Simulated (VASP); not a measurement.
# Sb (Fm-3m) in VASP: a series of runs, part 2 of 2

VASP 6.6.1.

**4. Relaxation of cell and atoms, PBEsol+D4**

This run uses another cell than the first one, of 26.22 Å³/atom.

File INCAR:

```
SYSTEM = Sb
PREC = Accurate
ENCUT = 500
EDIFF = 1E-7
ISMEAR = 0
SIGMA = 0.1
LREAL = .False.
LASPH = .True.
NELM = 120
ALGO = Normal
ISIF = 3
LWAVE = .False.
LCHARG = .False.
GGA = PS
IVDW = 13
IBRION = 2
NSW = 80
EDIFFG = -0.01
GGA_COMPAT = .False.
NELMIN = 4
```

File KPOINTS:

```
Automatic mesh
0
Gamma
  16 16 16
  0 0 0
```

File POSCAR:

```
Sb
1.0
    0.0000000000      2.3579839808      2.3579839808
    2.3579839808      0.0000000000      2.3579839808
    2.3579839808      2.3579839808      0.0000000000
Sb
1
Direct
    0.0000000000      0.0000000000      0.0000000000
```

Potentials or basis: VASP PAW PBE potentials, release 64 (Sb).

The run is started by

```console
> cat potpaw_PBE.64/Sb/POTCAR > POTCAR
> mpirun -np 1 vasp_std > vasp.out
```

OUTCAR:

```text
SYSTEM = Sb
   PREC = Accurate
   ENCUT = 500
   EDIFF = 1E-7
   ISMEAR = 0
   LREAL = .False.
   LASPH = .True.
   NELM = 120
   ISIF = 3
   GGA = PS
   IVDW = 13
   IBRION = 2
   NSW = 80
   EDIFFG = -0.01
   NELMIN = 4

 ion  position               nearest neighbor table
   1  0.000  0.000  0.000-

  LATTYP: Found a face centered cubic cell.
 ALAT       =     4.7159679616

  Lattice vectors:

 A1 = (   0.0000000000,   2.3579839808,   2.3579839808)
 A2 = (   2.3579839808,   0.0000000000,   2.3579839808)
 A3 = (   2.3579839808,   2.3579839808,   0.0000000000)

Analysis of symmetry for initial positions (statically):
=====================================================================
 Subroutine PRICEL returns:
 Original cell was already a primitive cell.

 Routine SETGRP: Setting up the symmetry group for a
 face centered cubic supercell.

 Subroutine GETGRP returns: Found 48 space group operations
 (whereof 48 operations were pure point group operations)
 out of a pool of 48 trial point group operations.

The static configuration has the point symmetry O_h .

Analysis of symmetry for dynamics (positions and initial velocities):
=====================================================================
 Subroutine PRICEL returns:
 Original cell was already a primitive cell.

 Routine SETGRP: Setting up the symmetry group for a
 face centered cubic supercell.

 Subroutine GETGRP returns: Found 48 space group operations
 (whereof 48 operations were pure point group operations)
 out of a pool of 48 trial point group operations.

The dynamic configuration has the point symmetry O_h .

 Subroutine INISYM returns: Found 48 space group operations
 (whereof 48 operations are pure point group operations),
 and found     1 'primitive' translations

----------------------------------------------------------------------------------------

                                     Primitive cell

  volume of cell :      26.2212

  direct lattice vectors                    reciprocal lattice vectors
     0.000000000  2.357983981  2.357983981    -0.212045546  0.212045546  0.212045546
     2.357983981  0.000000000  2.357983981     0.212045546 -0.212045546  0.212045546
     2.357983981  2.357983981  0.000000000     0.212045546  0.212045546 -0.212045546

  length of vectors
     3.334692926  3.334692926  3.334692926     0.367273659  0.367273659  0.367273659

  position of ions in fractional coordinates (direct lattice)
     0.000000000  0.000000000  0.000000000

  ion indices of the primitive-cell ions
   primitive index   ion index
                 1           1

----------------------------------------------------------------------------------------

 KPOINTS: Automatic mesh

Automatic generation of k-mesh.
 Grid dimensions read from file:
 generate k-points for:   16   16   16

 Generating k-lattice:

  Cartesian coordinates                     Fractional coordinates (reciprocal lattice)
    -0.013252847  0.013252847  0.013252847     0.062500000  0.000000000  0.000000000
     0.013252847 -0.013252847  0.013252847     0.000000000  0.062500000  0.000000000
     0.013252847  0.013252847 -0.013252847     0.000000000  0.000000000  0.062500000

  Length of vectors
     0.022954604  0.022954604  0.022954604

  Shift w.r.t. Gamma in fractional coordinates (k-lattice)
     0.000000000  0.000000000  0.000000000

 Subroutine IBZKPT returns following result:
 ===========================================

 Found    145 irreducible k-points:

 Following reciprocal coordinates:
            Coordinates               Weight
  0.000000  0.000000  0.000000      1.000000
  0.062500  0.000000  0.000000      8.000000
  0.125000  0.000000  0.000000      8.000000
  0.187500  0.000000  0.000000      8.000000
  0.250000  0.000000  0.000000      8.000000
  0.312500  0.000000  0.000000      8.000000
[... 16 lines left out ...]
 -0.125000  0.062500  0.000000     24.000000
 -0.062500  0.062500  0.000000     12.000000
 [... further k-points ...]
   k-points           NKPTS =    145   k-points in BZ     NKDIM =    145   number of bands    NBANDS=      6
   number of dos      NEDOS =    301   number of ions     NIONS =      1
   total plane-waves  NPLWV =  13824
   dimension x,y,z NGX =    24 NGY =   24 NGZ =   24
   dimension x,y,z NGXF=    48 NGYF=   48 NGZF=   48
   ions per type =               1
   NGX,Y,Z   is equivalent  to a cutoff of  11.96, 11.96, 11.96 a.u.
   NGXF,Y,Z  is equivalent  to a cutoff of  23.93, 23.93, 23.93 a.u.
 SYSTEM =  Sb
   PREC   = accura    normal or accurate (medium, high low for compatibility)
   ISTART =      0    job   : 0-new  1-cont  2-samecut
   ICHARG =      2    charge: 1-file 2-atom 10-const
   ISPIN  =      1    spin polarized calculation?
   LNONCOLLINEAR =      F non collinear calculations
   LSORBIT =      F    spin-orbit coupling
   LASPH  =      T    aspherical Exc in radial PAW
   ENCUT  =  500.0 eV  36.75 Ry    6.06 a.u.   6.08  6.08  6.08*2*pi/ulx,y,z
   NELM   =    120;   NELMIN=  4; NELMDL= -5     # of ELM steps
   EDIFF  = 0.1E-06   stopping-criterion for ELM
   LREAL  =      F    real-space projection
   EDIFFG = -.1E-01   stopping-criterion for IOM
   NSW    =     80    number of steps for IOM
   IBRION =      2    ionic relax: 0-MD 1-quasi-New 2-CG
   NFREE  =      1    steps in history (QN), initial steepest desc. (CG)
   ISIF   =      3    stress and relaxation
   ISYM   =      2    0-nonsym 1-usesym 2-fastsym
   POTIM  = 0.5000    time-step for ionic-motion
   TEBEG  =    0.0;   TEEND  =   0.0 temperature during run
   PSTRESS=    0.0 pullay stress
   NELECT =       5.0000    total number of electrons
   NUPDOWN=      -1.0000    fix difference up-down
   EMIN   =  10.00;   EMAX   =-10.00  energy-range for DOS
   EFERMI =   0.00;   METHOD = LEGACY
   ISMEAR =     0;   SIGMA  =   0.10  broadening in eV -4-tet -1-fermi 0-gaus
   EFERMI_NEDOS =   21; number of points for ismear=-14 and -15
   IALGO  =     38    algorithm
   IMIX   =      4    mixing-type and parameters
     AMIX     =   0.40;   BMIX     =  1.00
     AMIX_MAG =   1.60;   BMIX_MAG =  1.00
  volume/ion in A,a.u.               =      26.22       176.95
  Fermi-wavevector in a.u.,A,eV,Ry     =   0.942281  1.780654 12.080536  0.887894
  Thomas-Fermi vector in A             =   2.069875
   LORBIT       =      0    0 simple, 1 ext, 2 COOP (PROOUT), +10 PAW based schemes
   GGA     = PS    functional components
   LHFCALC =     F    Hartree Fock is set to
   AEXX    =    0.0000 exact exchange contribution
   IVDW    =    13    specifies the selected vdW correction
   LEPSILON=     F    determine dielectric tensor
   LRPA    =     F    only Hartree local field effects (RPA)
 conjugate gradient relaxation of ions
 non-spin polarized calculation
 Gauss-broadening in eV      SIGMA  =   0.10
  energy-cutoff  :      500.00
  volume of cell :       26.22
 maximum number of plane-waves:       684
   NGX = 13   NGY = 13   NGZ = 13

--------------------------------------- Ionic step        1  -------------------------------------------

 number of electron       5.0000001 magnetization

 Free energy of the ion-electron system (eV)
  ---------------------------------------------------
  ext. energy  EPLUGINS =         0.00000000
  ---------------------------------------------------
  free energy    TOTEN  =        -4.29550873 eV

  energy without entropy =       -4.29083329  energy(sigma->0) =       -4.29317101

------------------------ aborting loop because EDIFF is reached ----------------------------------------

  DFT-D4 for vdW energy calculation

  Edisp (eV):   -0.33437
[... 69 lines left out ...]
--------------------------------------- Ionic step        3  -------------------------------------------

 number of electron       5.0000000 magnetization

 Free energy of the ion-electron system (eV)
  ---------------------------------------------------
  ext. energy  EPLUGINS =         0.00000000
  ---------------------------------------------------
  free energy    TOTEN  =        -4.29065389 eV

  energy without entropy =       -4.28632832  energy(sigma->0) =       -4.28849110

 E-fermi :   9.1312     XC(G=0): -10.5863

 val. band max:        9.1133868850   @ k =   0.4375   0.2500   0.0000
 cond. band min:       9.1329068317   @ k =   0.4375   0.3125   0.0625
 fundamental gap:      0.0195199468
 Fermi energy:         9.1311516528

 k-point     1 :       0.0000    0.0000    0.0000
  band No.  band energies     occupation
      1      -4.2563      2.00000
      2      14.9006      0.00000
      3      14.9006      0.00000
      4      14.9006      0.00000
      5      19.3368      0.00000
      6      19.3368      0.00000
[... 199 lines left out ...]
 k-point    24 :      -0.0625    0.0625    0.0000
  band No.  band energies     occupation
      1      -4.0384      2.00000
      2      13.3351      0.00000
      3      13.8854      0.00000
      4      14.9358      0.00000
      5      18.2701      0.00000
      6      19.4834      0.00000

 [... further k-points ...]

------------------------ aborting loop because EDIFF is reached ----------------------------------------

  DFT-D4 for vdW energy calculation

  Edisp (eV):   -0.34477
[... 24 lines left out ...]
  FREE ENERGIE OF THE ION-ELECTRON SYSTEM (eV)
  ---------------------------------------------------
  free  energy   TOTEN  =        -4.6354226878 eV

  energy  without entropy=       -4.6310971169  energy(sigma->0) =       -4.63325990

 reached required accuracy - stopping structural energy minimisation
```

OSZICAR:

```text
N       E                     dE             d eps       ncg     rms          rms(c)
DAV:   1     0.723785877396E+01    0.72379E+01   -0.16081E+03  1746   0.528E+02
DAV:   2    -0.414036185791E+01   -0.11378E+02   -0.10982E+02  2502   0.736E+01
DAV:   3    -0.430237743061E+01   -0.16202E+00   -0.15981E+00  2082   0.970E+00
[... 18 lines left out ...]
DAV:   3    -0.429065608239E+01    0.77980E-03   -0.14584E-03  1854   0.224E-01    0.371E-02
DAV:   4    -0.429065520072E+01    0.88167E-06   -0.85162E-06  2076   0.307E-02    0.286E-02
DAV:   5    -0.429065399746E+01    0.12033E-05   -0.71068E-07  1818   0.794E-03    0.410E-03
DAV:   6    -0.429065389300E+01    0.10446E-06   -0.15870E-08  1542   0.130E-03    0.905E-04
DAV:   7    -0.429065388605E+01    0.69473E-08   -0.50287E-10  1014   0.248E-04
   3 F= -.46354227E+01 E0= -.46332599E+01  d E =-.554550E-02
```

Run time: 60 s. Hardware: 1 thread of AMD EPYC 7R13, shared host; peak memory 0.13 GiB.

What came out:

| Quantity | Value |
| --- | --- |
| Free energy | -4.6354 eV |
| Relaxed volume | 25.41 Å³/atom |
| Relaxed cell | a = 3.300 Å, b = 3.300 Å, c = 3.300 Å, α = 60.00°, β = 60.00°, γ = 60.00° |
| Space group after relaxing (to 0.1 Å) | Fm-3m (No. 225) |
| Energy gained by relaxing | 5.5 meV/atom |
| Ionic steps | 3 |
| Pressure after relaxing | 0.0 GPa |
| Band gap on the k mesh | zero (an odd number of electrons rules out a gap without spin polarisation) |
| Dispersion energy per atom | -0.345 eV |

Step by step:
| step | energy change (eV) | largest force (eV/Å) | pressure (GPa) | volume (Å³) |
| --- | --- | --- | --- | --- |
| 1 | 0.0000 | 0.0000 | -2.13 | 26.22 |
| 2 | -0.0033 | 0.0000 | 1.49 | 24.92 |
| 3 | -0.0055 | 0.0000 | 0.01 | 25.41 |

Final structure:
```xyz
1
Lattice="0.0000 2.3335 2.3335 2.3335 0.0000 2.3335 2.3335 2.3335 0.0000" Properties=species:S:1:pos:R:3 pbc="T T T"
Sb    0.0000    0.0000    0.0000
```

Caveat: the PAW data sets were made with another functional, which shifts forces and pressure a little; spin-orbit coupling is left out, which moves the levels of the heavy elements.

**5. Overview**

| task | level | cell | k mesh | gap on the mesh (eV) | pressure (GPa) | relaxed volume (Å³/atom) |
| --- | --- | --- | --- | --- | --- | --- |
| relaxation of cell and atoms | PBEsol | relaxed from a = 2.530 Å, angles 60.0°, 1 atom | 10 × 10 × 10 | none | 0.2 | 26.05 |
| single point | PBEsol+D4 | a = 3.301 Å, angles 60.0°, 1 atom | 16 × 16 × 16 | none | -0.1 | - |
| relaxation of cell and atoms | PBEsol+D4 | relaxed from a = 3.335 Å, angles 60.0°, 1 atom | 16 × 16 × 16 | none | 0.0 | 25.41 |

Alike in all rows: potentials or basis VASP PAW PBE potentials, release 64 (Sb); no spin polarisation; cutoff (eV) 500; smearing gaussian 0.1 eV.

Caveats: the PAW data sets were made with another functional, which shifts forces and pressure a little; spin-orbit coupling is left out, which moves the levels of the heavy elements; the volume moved by over 15 % at a fixed basis, so the end points are rough (at least some runs).

Total energies depend on the potentials used, so only differences within one code and one set of settings carry meaning.
